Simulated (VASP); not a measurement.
# MgSe (e600) (F-43m) in VASP: single point with PBEsol

Aim: the single point of MgSe (e600) with PBEsol.

Everything below comes from runs of VASP 6.6.1. Logs are shortened: lines on timing, memory, paths and dates and some standing lists are left out, and cuts for length are marked.

## (1) The cell of the first run

The structure is cubic, space group F-43m (No. 216). The conventional cell has a = 5.878 Å, b = 5.878 Å, c = 5.878 Å, α = 90.00°, β = 90.00°, γ = 90.00°. Within 3.4 Å of Mg (site symmetry -43m) lie 4 Se at 2.55 Å. Se (site symmetry -43m) has 4 Mg at 2.55 Å within 3.4 Å.

## (2) Single point, PBEsol (strained cell)

Contents of INCAR:

```
PREC = Accurate ; ENCUT = 600
EDIFF = 1E-6 ; ISMEAR = 0
SIGMA = 0.02 ; LREAL = False
LASPH = True ; NELM = 120
ALGO = Normal ; ISIF = 2
LWAVE = False ; LCHARG = True
GGA = PS ; LELF = True
LVHAR = True ; NBANDS = 11
GGA_COMPAT = False
```

Contents of KPOINTS:

```
regular mesh
0
Gamma
  6 6 6
```

Contents of POSCAR:

```
MgSe
1.0
    0.0000000000      2.9388459886      2.9388459886
    2.9388459886      0.0000000000      2.9388459886
    2.9388459886      2.9388459886      0.0000000000
Mg Se
1 1
Direct
    0.0000000000      0.0000000000      0.0000000000
    0.2500000000      0.2500000000      0.2500000000
```

Potentials or basis: VASP PAW PBE potentials, release 64 (Mg, Se).

On the command line:

```bash
cat potpaw_PBE.64/Mg/POTCAR potpaw_PBE.64/Se/POTCAR > POTCAR
mpirun -np 1 vasp_std > vasp.out
```

OUTCAR:

```text
PREC = Accurate
   ENCUT = 600
   EDIFF = 1E-6
   ISMEAR = 0
   LREAL = False
   LASPH = True
   NELM = 120
   ISIF = 2
   GGA = PS

 ion  position               nearest neighbor table
   1  0.000  0.000  0.000-   2 2.55   2 2.55   2 2.55   2 2.55
   2  0.250  0.250  0.250-   1 2.55   1 2.55   1 2.55   1 2.55

  LATTYP: Found a face centered cubic cell.
 ALAT       =     5.8776919772

  Lattice vectors:

 A1 = (   0.0000000000,   2.9388459886,   2.9388459886)
 A2 = (   2.9388459886,   0.0000000000,   2.9388459886)
 A3 = (   2.9388459886,   2.9388459886,   0.0000000000)

Analysis of symmetry for initial positions (statically):
=====================================================================
 Subroutine PRICEL returns:
 Original cell was already a primitive cell.

 Routine SETGRP: Setting up the symmetry group for a
 face centered cubic supercell.

 Subroutine GETGRP returns: Found 24 space group operations
 (whereof 24 operations were pure point group operations)
 out of a pool of 48 trial point group operations.

The static configuration has the point symmetry T_d .

Analysis of symmetry for dynamics (positions and initial velocities):
=====================================================================
 Subroutine PRICEL returns:
 Original cell was already a primitive cell.

 Routine SETGRP: Setting up the symmetry group for a
 face centered cubic supercell.

 Subroutine GETGRP returns: Found 24 space group operations
 (whereof 24 operations were pure point group operations)
 out of a pool of 48 trial point group operations.

The dynamic configuration has the point symmetry T_d .

 Subroutine INISYM returns: Found 24 space group operations
 (whereof 24 operations are pure point group operations),
 and found     1 'primitive' translations

----------------------------------------------------------------------------------------

                                     Primitive cell

  volume of cell :      50.7645

  direct lattice vectors                    reciprocal lattice vectors
     0.000000000  2.938845989  2.938845989    -0.170134809  0.170134809  0.170134809
     2.938845989  0.000000000  2.938845989     0.170134809 -0.170134809  0.170134809
     2.938845989  2.938845989  0.000000000     0.170134809  0.170134809 -0.170134809

  length of vectors
     4.156155855  4.156155855  4.156155855     0.294682133  0.294682133  0.294682133

  position of ions in fractional coordinates (direct lattice)
     0.000000000  0.000000000  0.000000000
     0.250000000  0.250000000  0.250000000

  ion indices of the primitive-cell ions
   primitive index   ion index
                 1           1
                 2           2

----------------------------------------------------------------------------------------

 KPOINTS: regular mesh

Automatic generation of k-mesh.
 Grid dimensions read from file:
 generate k-points for:    6    6    6

 Generating k-lattice:

  Cartesian coordinates                     Fractional coordinates (reciprocal lattice)
    -0.028355801  0.028355801  0.028355801     0.166666667  0.000000000  0.000000000
     0.028355801 -0.028355801  0.028355801     0.000000000  0.166666667  0.000000000
     0.028355801  0.028355801 -0.028355801     0.000000000  0.000000000  0.166666667

  Length of vectors
     0.049113689  0.049113689  0.049113689

  Shift w.r.t. Gamma in fractional coordinates (k-lattice)
     0.000000000  0.000000000  0.000000000

 Subroutine IBZKPT returns following result:
 ===========================================

 Found     16 irreducible k-points:

 Following reciprocal coordinates:
            Coordinates               Weight
  0.000000  0.000000  0.000000      1.000000
  0.166667  0.000000  0.000000      8.000000
  0.333333  0.000000  0.000000      8.000000
  0.500000  0.000000  0.000000      4.000000
  0.166667  0.166667  0.000000      6.000000
  0.333333  0.166667  0.000000     24.000000
[... 8 lines left out ...]
 -0.333333  0.333333  0.166667     24.000000
 -0.333333  0.500000  0.166667     12.000000
   k-points           NKPTS =     16   k-points in BZ     NKDIM =     16   number of bands    NBANDS=     11
   number of dos      NEDOS =    301   number of ions     NIONS =      2
   total plane-waves  NPLWV =  46656
   dimension x,y,z NGX =    36 NGY =   36 NGZ =   36
   dimension x,y,z NGXF=    72 NGYF=   72 NGZF=   72
   ions per type =               1   1
   NGX,Y,Z   is equivalent  to a cutoff of  14.40, 14.40, 14.40 a.u.
   NGXF,Y,Z  is equivalent  to a cutoff of  28.80, 28.80, 28.80 a.u.
 SYSTEM =  unknown system
   PREC   = accura    normal or accurate (medium, high low for compatibility)
   ISTART =      0    job   : 0-new  1-cont  2-samecut
   ICHARG =      2    charge: 1-file 2-atom 10-const
   ISPIN  =      1    spin polarized calculation?
   LNONCOLLINEAR =      F non collinear calculations
   LSORBIT =      F    spin-orbit coupling
   LASPH  =      T    aspherical Exc in radial PAW
   ENCUT  =  600.0 eV  44.10 Ry    6.64 a.u.   8.30  8.30  8.30*2*pi/ulx,y,z
   NELM   =    120;   NELMIN=  2; NELMDL= -5     # of ELM steps
   EDIFF  = 0.1E-05   stopping-criterion for ELM
   LREAL  =      F    real-space projection
   EDIFFG = 0.1E-04   stopping-criterion for IOM
   NSW    =      0    number of steps for IOM
   IBRION =     -1    ionic relax: 0-MD 1-quasi-New 2-CG
   NFREE  =      0    steps in history (QN), initial steepest desc. (CG)
   ISIF   =      2    stress and relaxation
   ISYM   =      2    0-nonsym 1-usesym 2-fastsym
   POTIM  = 0.5000    time-step for ionic-motion
   TEBEG  =    0.0;   TEEND  =   0.0 temperature during run
   PSTRESS=    0.0 pullay stress
   NELECT =       8.0000    total number of electrons
   NUPDOWN=      -1.0000    fix difference up-down
   EMIN   =  10.00;   EMAX   =-10.00  energy-range for DOS
   EFERMI =   0.00;   METHOD = LEGACY
   ISMEAR =     0;   SIGMA  =   0.02  broadening in eV -4-tet -1-fermi 0-gaus
   EFERMI_NEDOS =   21; number of points for ismear=-14 and -15
   IALGO  =     38    algorithm
   IMIX   =      4    mixing-type and parameters
     AMIX     =   0.40;   BMIX     =  1.00
     AMIX_MAG =   1.60;   BMIX_MAG =  1.00
  volume/ion in A,a.u.               =      25.38       171.29
  Fermi-wavevector in a.u.,A,eV,Ry     =   0.884270  1.671027 10.638839  0.781933
  Thomas-Fermi vector in A             =   2.005147
   LORBIT       =      0    0 simple, 1 ext, 2 COOP (PROOUT), +10 PAW based schemes
   GGA     = PS    functional components
   LHFCALC =     F    Hartree Fock is set to
   AEXX    =    0.0000 exact exchange contribution
   IVDW    =     0    specifies the selected vdW correction
   LEPSILON=     F    determine dielectric tensor
   LRPA    =     F    only Hartree local field effects (RPA)
 non-spin polarized calculation
 Gauss-broadening in eV      SIGMA  =   0.02
  energy-cutoff  :      600.00
  volume of cell :       50.76
 maximum number of plane-waves:      1711
 NGX is ok and might be reduce to    36
   NGX = 17   NGY = 17   NGZ = 17

 number of electron       8.0000000 magnetization

 Free energy of the ion-electron system (eV)
  ---------------------------------------------------
  ext. energy  EPLUGINS =         0.00000000
  ---------------------------------------------------
  free energy    TOTEN  =        -7.99759905 eV

  energy without entropy =       -7.99759905  energy(sigma->0) =       -7.99759905

 E-fermi :   0.8962     XC(G=0):  -8.4873

 val. band max:        0.7904047531   @ k =   0.0000   0.0000   0.0000
 cond. band min:       3.4410442409   @ k =   0.0000   0.0000   0.0000
 fundamental gap:      2.6506394879
 Fermi energy:         0.8962123547

 k-point     1 :       0.0000    0.0000    0.0000
  band No.  band energies     occupation
      1     -10.9485      2.00000
      2       0.7904      2.00000
      3       0.7904      2.00000
      4       0.7904      2.00000
      5       3.4410      0.00000
      6       7.9343      0.00000
      7       7.9343      0.00000
      8       7.9343      0.00000
      9      11.1234      0.00000
     10      11.1234      0.00000
     11      12.5632      0.00000

 k-point     2 :       0.1667    0.0000    0.0000
  band No.  band energies     occupation
      1     -10.8119      2.00000
      2      -0.4516      2.00000
      3       0.6841      2.00000
      4       0.6841      2.00000
      5       4.5546      0.00000
      6       7.7546      0.00000
      7       8.1960      0.00000
      8       8.1960      0.00000
      9      10.3891      0.00000
     10      10.3891      0.00000
     11      12.1342      0.00000

 k-point     3 :       0.3333    0.0000    0.0000
  band No.  band energies     occupation
      1     -10.5090      2.00000
      2      -1.9688      2.00000
      3       0.4941      2.00000
      4       0.4941      2.00000
      5       5.0984      0.00000
      6       7.9661      0.00000
      7       7.9661      0.00000
      8       8.5228      0.00000
      9      11.2990      0.00000
     10      11.2990      0.00000
     11      11.5343      0.00000

 k-point     4 :       0.5000    0.0000    0.0000
  band No.  band energies     occupation
      1     -10.3386      2.00000
      2      -2.5814      2.00000
      3       0.4082      2.00000
      4       0.4082      2.00000
      5       5.0310      0.00000
      6       7.6935      0.00000
      7       7.6935      0.00000
      8       8.9336      0.00000
      9      12.4713      0.00000
     10      13.7004      0.00000
     11      13.7004      0.00000
[... 127 lines left out ...]
 k-point    14 :       0.5000    0.3333    0.1667
  band No.  band energies     occupation
      1     -10.3021      2.00000
      2      -1.8979      2.00000
      3      -0.6864      2.00000
      4      -0.0092      2.00000
      5       5.9061      0.00000
      6       7.1380      0.00000
      7       7.5875      0.00000
      8      10.0256      0.00000
      9      10.8214      0.00000
     10      13.2112      0.00000
     11      14.6708      0.00000

 k-point    15 :      -0.3333    0.3333    0.1667
  band No.  band energies     occupation
      1     -10.1865      2.00000
      2      -2.0049      2.00000
      3      -1.0607      2.00000
      4      -0.2326      2.00000
      5       6.0289      0.00000
      6       7.0792      0.00000
      7       8.7065      0.00000
      8       9.4681      0.00000
      9      10.9836      0.00000
     10      13.0055      0.00000
     11      14.6241      0.00000

 k-point    16 :      -0.3333    0.5000    0.1667
  band No.  band energies     occupation
      1     -10.1343      2.00000
      2      -1.9751      2.00000
      3      -0.9403      2.00000
      4      -0.6296      2.00000
      5       5.2335      0.00000
      6       6.9476      0.00000
      7       9.3033      0.00000
      8       9.7561      0.00000
      9      12.4018      0.00000
     10      13.8449      0.00000
     11      14.5095      0.00000

------------------------ aborting loop because EDIFF is reached ----------------------------------------

  FORCE on cell =-STRESS in cart. coord.  units (eV):
  Direction    XX          YY          ZZ          XY          YZ          ZX
  --------------------------------------------------------------------------------------
  -------------------------------------------------------------------------------------
  Total        0.4892505      0.4892505      0.4892505      0.0000000     -0.0000000     -0.0000000
  in kB       15.4412113     15.4412113     15.4412113      0.0000000     -0.0000000     -0.0000000
  external PRESSURE =      15.4412113 kB  Pullay stress =       0.0000000 kB

 VOLUME and BASIS-vectors are now :
 -----------------------------------------------------------------------------
  energy-cutoff  :      600.00
  volume of cell :       50.76
      direct lattice vectors                 reciprocal lattice vectors
     0.000000000  2.938845989  2.938845989    -0.170134809  0.170134809  0.170134809
     2.938845989  0.000000000  2.938845989     0.170134809 -0.170134809  0.170134809
     2.938845989  2.938845989  0.000000000     0.170134809  0.170134809 -0.170134809

 POSITION                                       TOTAL-FORCE (eV/Angst)
 -----------------------------------------------------------------------------------
      0.00000      0.00000      0.00000         0.000000      0.000000      0.000000
      1.46942      1.46942      1.46942        -0.000000     -0.000000     -0.000000
 -----------------------------------------------------------------------------------
    total drift:                                0.000000      0.000000      0.000000

  FREE ENERGIE OF THE ION-ELECTRON SYSTEM (eV)
  ---------------------------------------------------
  free  energy   TOTEN  =        -7.9975990540 eV

  energy  without entropy=       -7.9975990540  energy(sigma->0) =       -7.99759905
```

It took 19 s on 1 thread of Intel Xeon 8259CL, shared host; peak memory 0.21 GiB.

Results:

- Free energy: -7.9976 eV
- Pressure: 1.5 GPa
- Band gap on the k mesh: 2.65 eV, direct

Levels at points of the mesh, in eV from the valence-band top:
| k point | band 2 | band 3 | band 4 | band 5 | band 6 | band 7 |
| --- | --- | --- | --- | --- | --- | --- |
| (0.00, 0.00, 0.00) | 0.00 | 0.00 | 0.00 | 2.65 | 7.14 | 7.14 |
| (0.50, 0.00, 0.00) | -3.37 | -0.38 | -0.38 | 4.24 | 6.90 | 6.90 |
| (0.50, 0.50, 0.00) | -3.07 | -1.17 | -1.17 | 3.25 | 4.85 | 10.92 |

Caveat: the cell differs from its parent crystal (strained cell); the PAW data sets were made with another functional, which shifts forces and pressure a little.
